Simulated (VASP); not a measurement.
# Pt12Cl in VASP: single point with PBE

Aim: the single point of Pt12Cl with PBE.

All numbers are computed with VASP 6.6.1; they aren't measurements. Logs are shortened: lines on timing, memory, paths and dates and some standing lists are left out, and cuts for length are marked.

## 1. The cell of the first run

The cell holds a slab with vacuum, 13 atoms: a = 5.614 Å, b = 5.614 Å, c = 19.351 Å, α = 90.00°, β = 90.00°, γ = 90.00°.

## 2. Single point, PBE

Contents of INCAR:

```
SYSTEM = Pt12Cl
PREC     = Accurate       ! precision mode
ENCUT    = 520            ! plane-wave cutoff, eV
EDIFF    = 1E-6           ! SCF threshold, eV
ISMEAR   = 0              ! smearing method
SIGMA    = 0.1            ! smearing width, eV
LREAL    = .False.        ! projectors in reciprocal space
LASPH    = .True.         ! aspherical terms in the spheres
NELM     = 80             ! most SCF steps
ALGO     = Normal         ! electronic algorithm
ISIF     = 2              ! what is computed and relaxed
LWAVE    = .False.        ! write WAVECAR
LCHARG   = .False.        ! write CHGCAR
LDIPOL   = .True.       
IDIPOL   = 3            
DIPOL    = 0.5 0.5 0.323
GGA      = PE             ! functional
NBANDS   = 76             ! bands
```

Contents of KPOINTS:

```
Automatic mesh
0
Gamma
  5 5 1
  0 0 0
```

Contents of POSCAR:

```
Pt12Cl
1.0
    5.6143281324      0.0000000000      0.0000000000
    0.0000000000      5.6143281324      0.0000000000
    0.0000000000      0.0000000000     19.3513900830
Pt Cl
12 1
Direct
    0.2500000000      0.2500000000      0.2067034969
    0.2500000000      0.7500000000      0.2067034969
    0.7500000000      0.2500000000      0.2067034969
    0.7500000000      0.7500000000      0.2067034969
    0.0000000000      0.0000000000      0.3062505491
    0.0000000000      0.5000000000      0.3062505491
    0.5000000000      0.0000000000      0.3062505491
    0.5000000000      0.5000000000      0.3062505491
    0.2500000000      0.2500000000      0.4057274464
    0.2500000000      0.7500000000      0.4057274464
    0.7500000000      0.2500000000      0.4057274464
    0.7500000000      0.7500000000      0.4057274464
    0.3333333333      0.3333333333      0.5191579513
```

Potentials or basis: VASP PAW PBE potentials, release 64 (Pt, Cl).

The run is started by

```sh
$ cat potpaw_PBE.64/Pt/POTCAR potpaw_PBE.64/Cl/POTCAR > POTCAR
$ mpirun -np 1 vasp_std > vasp.out
```

OUTCAR:

```text
SYSTEM = Pt12Cl
   PREC = Accurate
   ENCUT = 520
   EDIFF = 1E-6
   ISMEAR = 0
   LREAL = .False.
   LASPH = .True.
   NELM = 80
   ISIF = 2
   GGA = PE

 ion  position               nearest neighbor table
   1  0.250  0.250  0.207-   5 2.77   6 2.77   7 2.77   8 2.77   2 2.81   3 2.81   2 2.81   3 2.81

   2  0.250  0.750  0.207-   5 2.77   6 2.77   7 2.77   8 2.77   1 2.81   4 2.81   1 2.81   4 2.81

   3  0.750  0.250  0.207-   5 2.77   6 2.77   7 2.77   8 2.77   1 2.81   4 2.81   4 2.81   1 2.81

   4  0.750  0.750  0.207-   5 2.77   6 2.77   7 2.77   8 2.77   2 2.81   3 2.81   3 2.81   2 2.81

   5  0.000  0.000  0.306-   9 2.77  10 2.77  11 2.77  12 2.77   1 2.77   2 2.77   3 2.77   4 2.77
                             6 2.81   7 2.81   6 2.81   7 2.81
   6  0.000  0.500  0.306-   9 2.77  10 2.77  11 2.77  12 2.77   1 2.77   2 2.77   3 2.77   4 2.77
                             5 2.81   8 2.81   5 2.81   8 2.81
   7  0.500  0.000  0.306-   9 2.77  10 2.77  11 2.77  12 2.77   1 2.77   2 2.77   3 2.77   4 2.77
                             5 2.81   8 2.81   8 2.81   5 2.81
   8  0.500  0.500  0.306-   9 2.77  10 2.77  11 2.77  12 2.77   1 2.77   2 2.77   3 2.77   4 2.77
                             6 2.81   7 2.81   7 2.81   6 2.81
   9  0.250  0.250  0.406-  13 2.29   6 2.77   7 2.77   8 2.77   5 2.77  11 2.81  10 2.81  10 2.81
                            11 2.81
  10  0.250  0.750  0.406-   5 2.77   6 2.77   7 2.77   8 2.77   9 2.81  12 2.81   9 2.81  12 2.81

  11  0.750  0.250  0.406-   5 2.77   6 2.77   7 2.77   8 2.77   9 2.81  12 2.81  12 2.81   9 2.81

  12  0.750  0.750  0.406-   5 2.77   6 2.77   7 2.77   8 2.77  10 2.81  11 2.81  11 2.81  10 2.81

  13  0.333  0.333  0.519-   9 2.29

  LATTYP: Found a simple tetragonal cell.
 ALAT       =     5.6143281324
 C/A-ratio  =     3.4467864412

  Lattice vectors:

 A1 = (   5.6143281324,   0.0000000000,   0.0000000000)
 A2 = (   0.0000000000,   5.6143281324,   0.0000000000)
 A3 = (   0.0000000000,   0.0000000000,  19.3513900830)

Analysis of symmetry for initial positions (statically):
=====================================================================
 Subroutine PRICEL returns:
 Original cell was already a primitive cell.

 Routine SETGRP: Setting up the symmetry group for a
 simple tetragonal supercell.

 Subroutine GETGRP returns: Found  2 space group operations
 (whereof  2 operations were pure point group operations)
 out of a pool of 16 trial point group operations.

The static configuration has the point symmetry C_1h.

Analysis of symmetry for dynamics (positions and initial velocities):
=====================================================================
 Subroutine PRICEL returns:
 Original cell was already a primitive cell.

 Routine SETGRP: Setting up the symmetry group for a
 simple tetragonal supercell.

 Subroutine GETGRP returns: Found  2 space group operations
 (whereof  2 operations were pure point group operations)
 out of a pool of 16 trial point group operations.

The dynamic configuration has the point symmetry C_1h.

 Subroutine INISYM returns: Found  2 space group operations
 (whereof  2 operations are pure point group operations),
 and found     1 'primitive' translations

----------------------------------------------------------------------------------------

                                     Primitive cell

  volume of cell :     609.9690

  direct lattice vectors                    reciprocal lattice vectors
     5.614328132  0.000000000  0.000000000     0.178115703  0.000000000  0.000000000
     0.000000000  5.614328132  0.000000000     0.000000000  0.178115703  0.000000000
     0.000000000  0.000000000 19.351390083     0.000000000  0.000000000  0.051675874

  length of vectors
     5.614328132  5.614328132 19.351390083     0.178115703  0.178115703  0.051675874

  position of ions in fractional coordinates (direct lattice)
     0.250000000  0.250000000  0.206703497
     0.250000000  0.750000000  0.206703497
     0.750000000  0.250000000  0.206703497
     0.750000000  0.750000000  0.206703497
     0.000000000  0.000000000  0.306250549
     0.000000000  0.500000000  0.306250549
     0.500000000  0.000000000  0.306250549
     0.500000000  0.500000000  0.306250549
     0.250000000  0.250000000  0.405727446
     0.250000000  0.750000000  0.405727446
     0.750000000  0.250000000  0.405727446
     0.750000000  0.750000000  0.405727446
     0.333333333  0.333333333  0.519157951

  ion indices of the primitive-cell ions
   primitive index   ion index
                 1           1
                 2           2
                 3           3
                 4           4
                 5           5
                 6           6
                 7           7
                 8           8
                 9           9
                10          10
                11          11
                12          12
                13          13

----------------------------------------------------------------------------------------

 KPOINTS: Automatic mesh

Automatic generation of k-mesh.
 Grid dimensions read from file:
 generate k-points for:    5    5    1

 Generating k-lattice:

  Cartesian coordinates                     Fractional coordinates (reciprocal lattice)
     0.035623141  0.000000000  0.000000000     0.200000000  0.000000000  0.000000000
     0.000000000  0.035623141  0.000000000     0.000000000  0.200000000  0.000000000
     0.000000000  0.000000000  0.051675874     0.000000000  0.000000000  1.000000000

  Length of vectors
     0.035623141  0.035623141  0.051675874

  Shift w.r.t. Gamma in fractional coordinates (k-lattice)
     0.000000000  0.000000000  0.000000000

 Subroutine IBZKPT returns following result:
 ===========================================

 Found      9 irreducible k-points:

 Following reciprocal coordinates:
            Coordinates               Weight
  0.000000  0.000000  0.000000      1.000000
  0.200000  0.000000  0.000000      4.000000
  0.400000  0.000000  0.000000      4.000000
  0.200000  0.200000  0.000000      2.000000
 -0.200000  0.200000  0.000000      2.000000
  0.400000  0.200000  0.000000      4.000000
 -0.200000  0.400000  0.000000      4.000000
  0.400000  0.400000  0.000000      2.000000
 -0.400000  0.400000  0.000000      2.000000
   k-points           NKPTS =      9   k-points in BZ     NKDIM =      9   number of bands    NBANDS=     76
   number of dos      NEDOS =    301   number of ions     NIONS =     13
   total plane-waves  NPLWV = 254016
   dimension x,y,z NGX =    42 NGY =   42 NGZ =  144
   dimension x,y,z NGXF=    84 NGYF=   84 NGZF=  288
   ions per type =              12   1
   NGX,Y,Z   is equivalent  to a cutoff of  12.44, 12.44, 12.37 a.u.
   NGXF,Y,Z  is equivalent  to a cutoff of  24.87, 24.87, 24.74 a.u.
 SYSTEM =  Pt12Cl
   PREC   = accura    normal or accurate (medium, high low for compatibility)
   ISTART =      0    job   : 0-new  1-cont  2-samecut
   ICHARG =      2    charge: 1-file 2-atom 10-const
   ISPIN  =      1    spin polarized calculation?
   LNONCOLLINEAR =      F non collinear calculations
   LSORBIT =      F    spin-orbit coupling
   LASPH  =      T    aspherical Exc in radial PAW
   ENCUT  =  520.0 eV  38.22 Ry    6.18 a.u.  10.44 10.44 35.98*2*pi/ulx,y,z
   NELM   =     80;   NELMIN=  2; NELMDL= -5     # of ELM steps
   EDIFF  = 0.1E-05   stopping-criterion for ELM
   LREAL  =      F    real-space projection
   EDIFFG = 0.1E-04   stopping-criterion for IOM
   NSW    =      0    number of steps for IOM
   IBRION =     -1    ionic relax: 0-MD 1-quasi-New 2-CG
   NFREE  =      0    steps in history (QN), initial steepest desc. (CG)
   ISIF   =      2    stress and relaxation
   ISYM   =      2    0-nonsym 1-usesym 2-fastsym
   POTIM  = 0.5000    time-step for ionic-motion
   TEBEG  =    0.0;   TEEND  =   0.0 temperature during run
   PSTRESS=    0.0 pullay stress
   NELECT =     127.0000    total number of electrons
   NUPDOWN=      -1.0000    fix difference up-down
   EMIN   =  10.00;   EMAX   =-10.00  energy-range for DOS
   EFERMI =   0.00;   METHOD = LEGACY
   ISMEAR =     0;   SIGMA  =   0.10  broadening in eV -4-tet -1-fermi 0-gaus
   EFERMI_NEDOS =   21; number of points for ismear=-14 and -15
   IALGO  =     38    algorithm
   IMIX   =      4    mixing-type and parameters
     AMIX     =   0.40;   BMIX     =  1.00
     AMIX_MAG =   1.60;   BMIX_MAG =  1.00
  volume/ion in A,a.u.               =      46.92       316.64
  Fermi-wavevector in a.u.,A,eV,Ry     =   0.970302  1.833604 12.809688  0.941486
  Thomas-Fermi vector in A             =   2.100426
   LORBIT       =      0    0 simple, 1 ext, 2 COOP (PROOUT), +10 PAW based schemes
   GGA     = PE    functional components
   LHFCALC =     F    Hartree Fock is set to
   AEXX    =    0.0000 exact exchange contribution
   IVDW    =     0    specifies the selected vdW correction
   LEPSILON=     F    determine dielectric tensor
   LRPA    =     F    only Hartree local field effects (RPA)
 non-spin polarized calculation
 Gauss-broadening in eV      SIGMA  =   0.10
  energy-cutoff  :      520.00
  volume of cell :      609.97
 maximum number of plane-waves:     16469
 NGX is ok and might be reduce to    42

 dipolmoment           0.000000      0.000000     -0.210069 electrons x Angstroem

 number of electron     127.0000008 magnetization

 dipolmoment           0.000000      0.000000      0.083921 electrons x Angstroem

 Free energy of the ion-electron system (eV)
  ---------------------------------------------------
  ext. energy  EPLUGINS =         0.00000000
  ---------------------------------------------------
  free energy    TOTEN  =       -68.87745581 eV

  energy without entropy =      -68.73277336  energy(sigma->0) =      -68.80511458

 E-fermi :  -0.5170     XC(G=0):  -5.3581

 val. band max:       -0.5356523037   @ k =   0.2000   0.2000   0.0000
 cond. band min:      -0.5168380908   @ k =   0.4000   0.4000   0.0000
 fundamental gap:      0.0188142129
 Fermi energy:        -0.5169846769

 k-point     1 :       0.0000    0.0000    0.0000
  band No.  band energies     occupation
      1     -15.2822      2.00000
      2      -9.3958      2.00000
      3      -7.0277      2.00000
      4      -7.0153      2.00000
      5      -6.9359      2.00000
      6      -6.8397      2.00000
[... 67 lines left out ...]
     74       2.0000      0.00000
     75       3.0993      0.00000

 k-point     2 :       0.2000    0.0000    0.0000
  band No.  band energies     occupation
      1     -15.2808      2.00000
      2      -9.1586      2.00000
      3      -7.1747      2.00000
      4      -6.8085      2.00000
      5      -6.7577      2.00000
      6      -6.7017      2.00000
[... 538 lines left out ...]
 k-point     9 :      -0.4000    0.4000    0.0000
  band No.  band energies     occupation
      1     -15.2755      2.00000
      2      -7.6617      2.00000
      3      -6.9585      2.00000
      4      -6.8930      2.00000
      5      -6.4177      2.00000
      6      -5.9517      2.00000
[... 67 lines left out ...]
     74       3.0556      0.00000
     75       3.4435      0.00000
 [bands above 75 left out]

------------------------ aborting loop because EDIFF is reached ----------------------------------------

 vacuum level on the upper side and lower side of the slab       (xc-potential included)         0.129        -0.360

  FORCE on cell =-STRESS in cart. coord.  units (eV):
  Direction    XX          YY          ZZ          XY          YZ          ZX
  --------------------------------------------------------------------------------------
  -------------------------------------------------------------------------------------
  Total      -11.4170572    -11.4170572      1.1416446      0.0660497     -0.2420007     -0.2420007
  in kB      -29.9886565    -29.9886565      2.9987052      0.1734898     -0.6356521     -0.6356521
  external PRESSURE =     -18.9928693 kB  Pullay stress =       0.0000000 kB

 VOLUME and BASIS-vectors are now :
 -----------------------------------------------------------------------------
  energy-cutoff  :      520.00
  volume of cell :      609.97
      direct lattice vectors                 reciprocal lattice vectors
     5.614328132  0.000000000  0.000000000     0.178115703  0.000000000  0.000000000
     0.000000000  5.614328132  0.000000000     0.000000000  0.178115703  0.000000000
     0.000000000  0.000000000 19.351390083     0.000000000  0.000000000  0.051675874

 POSITION                                       TOTAL-FORCE (eV/Angst)
 -----------------------------------------------------------------------------------
      1.40358      1.40358      4.00000        -0.000248     -0.000248      0.049682
      1.40358      4.21075      4.00000        -0.012915      0.028479      0.038753
      4.21075      1.40358      4.00000         0.028479     -0.012915      0.038753
      4.21075      4.21075      4.00000        -0.003689     -0.003689     -0.119704
      0.00000      0.00000      5.92637         0.103911      0.103911     -0.011132
      0.00000      2.80716      5.92637        -0.081354      0.001297     -0.236248
      2.80716      0.00000      5.92637         0.001297     -0.081354     -0.236248
      2.80716      2.80716      5.92637         0.115993      0.115993     -0.256184
      1.40358      1.40358      7.85139        -0.344466     -0.344466      0.762848
      1.40358      4.21075      7.85139        -0.040044      0.194116     -0.034704
      4.21075      1.40358      7.85139         0.194116     -0.040044     -0.034704
      4.21075      4.21075      7.85139         0.006320      0.006320      0.074148
      1.87144      1.87144     10.04643         0.032600      0.032600     -0.035261
 -----------------------------------------------------------------------------------
    total drift:                                0.000103      0.000103      0.000134

  FREE ENERGIE OF THE ION-ELECTRON SYSTEM (eV)
  ---------------------------------------------------
  free  energy   TOTEN  =       -68.8774558064 eV

  energy  without entropy=      -68.7327733635  energy(sigma->0) =      -68.80511458

 vacuum level on the upper side and lower side of the slab         5.498         5.009
```

Run time: 19 min. Hardware: 1 thread of Intel Xeon Platinum 8259CL at 2.50GHz (Skylake/Cascade Lake), shared host; peak memory 0.73 GiB.

Results:

| Quantity | Value |
| --- | --- |
| Free energy | -68.8775 eV |
| Largest force | 0.905 eV/Å |
| Band gap on the k mesh | zero (an odd number of electrons rules out a gap without spin polarisation) |

Forces on the atoms (eV/Å):
```
Pt   0.000  0.000  0.050
Pt  -0.013  0.028  0.039
Pt   0.028 -0.013  0.039
Pt  -0.004 -0.004 -0.120
Pt   0.104  0.104 -0.011
Pt  -0.081  0.001 -0.236
Pt   0.001 -0.081 -0.236
Pt   0.116  0.116 -0.256
Pt  -0.344 -0.344  0.763
Pt  -0.040  0.194 -0.035
Pt   0.194 -0.040 -0.035
Pt   0.006  0.006  0.074
Cl   0.033  0.033 -0.035
```

Caveat: spin-orbit coupling is left out, which moves the levels of the heavy elements.
